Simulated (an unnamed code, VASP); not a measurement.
**One calculation of SiB2, two programs**

```
Si B
1.0
     3.19326    1.84363    4.54040
    -3.19326    1.84363    4.54040
     0.00000   -3.68726    4.54040
Si B
5 10
Direct
  0.73254 0.73254 0.73254
  0.34136 0.34136 0.34136
  0.72368 0.18628 0.72368
  0.72368 0.72368 0.18628
  0.18628 0.72368 0.72368
  0.87586 0.33280 0.87586
  0.33280 0.87586 0.87586
  0.87586 0.87586 0.33280
  0.13659 0.66104 0.13659
  0.13659 0.13659 0.66104
  0.66104 0.13659 0.13659
  0.49346 0.49346 0.49346
  0.18082 0.18082 0.91862
  0.91862 0.18082 0.18082
  0.18082 0.91862 0.18082
```

Alike in both runs: functional PBE; k mesh 6 × 6 × 6; occupations gaussian, width 0.1 eV; no spin polarisation.

The unnamed code relaxed the structure, and its values are those at the end. VASP's run is a single point on that final structure, the one shown.

|  | VASP | unnamed code |
| --- | --- | --- |
| version | VASP 6.6.1 | unnamed code |
| potentials or method | VASP PAW PBE potentials, release 64 (Si, B) | scalar-relativistic, plane waves, PAW |
| plane-wave cutoff (eV) | 520 | 420 |
| valence electrons in the cell | 50 | 50 |

The unnamed code gave:

| Quantity | Value |
| --- | --- |
| gap on the k mesh at the Fermi level (eV) | none |
| pressure (GPa) | 0.0 |
| rms of the force components (eV/Å) | 0.000 |

Q: Estimate VASP's values.

A: gap on the k mesh at the Fermi level (eV): none; pressure (GPa): 0.0; rms of the force components (eV/Å): 0.008.

A gap of «none» marks a metal or a gap that the smearing closes.

How long it took:

|  | unnamed code | VASP |
| --- | --- | --- |
| wall time | 45 s | not given |
| run on | 3 threads | 1 core |
| processor | Intel Xeon at 2.5 GHz (Skylake/Cascade Lake) | virtual AMD Turin |
| launch command | `dft run input.yaml --threads 3 --pin off --max-ram 7680MiB --backend cpu --events-out ev --progress --plain --runs-dir out` | `mpirun -np 1 vasp_std > vasp.out` |

Each run was timed once on a host shared with other jobs, which can slow it. The unnamed code's time covers its whole relaxation, of 4 steps. The unnamed code was a development build.
